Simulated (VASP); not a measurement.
Here is a VASP 6.6.1 calculation.

Contents of INCAR:

```
  ALGO = Normal
  EDIFF = 1E-6
  ENCUT = 520
  GGA = PS
  GGA_COMPAT = F
  ISIF = 2
  ISMEAR = 0
  IVDW = 12
  LASPH = T
  LCHARG = T
  LELF = T
  LREAL = F
  LVHAR = T
  LWAVE = F
  NBANDS = 21
  NELM = 120
  PREC = Accurate
  SIGMA = 0.05
```

The input KPOINTS:

```
k-points
0
Gamma
  4 4 2
```

The input POSCAR:

```
MgCdTe2
1.0
    3.2446380000      3.2446380000      0.0000000000
   -3.2446380000      3.2446380000      0.0000000000
    0.0000000000      0.0000000000      6.4451180000
Cd Te Mg
1 2 1
Direct
    0.9984320000      0.0078490000      0.0033460000
    0.4995040000      0.0006020000      0.2543270000
    0.9939950000      0.5021950000      0.7555290000
    0.4965990000      0.4962140000      0.5016010000
```

Potentials or basis: VASP PAW PBE potentials, release 64 (Cd, Te, Mg).

Run with:

```console
$ cat potpaw_PBE.64/Cd/POTCAR potpaw_PBE.64/Te/POTCAR potpaw_PBE.64/Mg/POTCAR > POTCAR
$ mpirun -np 1 vasp_std > vasp.out
```

(1) Estimate the largest force.

(2) Predict the band gap on the k mesh.

(3) Estimate the dispersion energy per atom.

(4) Predict the pressure.

Results:

(1) 0.310 eV/Å.

(2) 1.39 eV, direct.

(3) -0.308 eV.

(4) -1.4 GPa.

Caveat: the k points lie up to 0.49 Å⁻¹ apart; the PAW data sets were made with another functional, which shifts forces and pressure a little; spin-orbit coupling is left out, which moves the levels of the heavy elements.

The PBEsol+D3(BJ) single point behind this (4 atoms in its input) took 54 s of wall time on one MPI rank of Intel Xeon 6975P-C. The host was shared with other jobs.
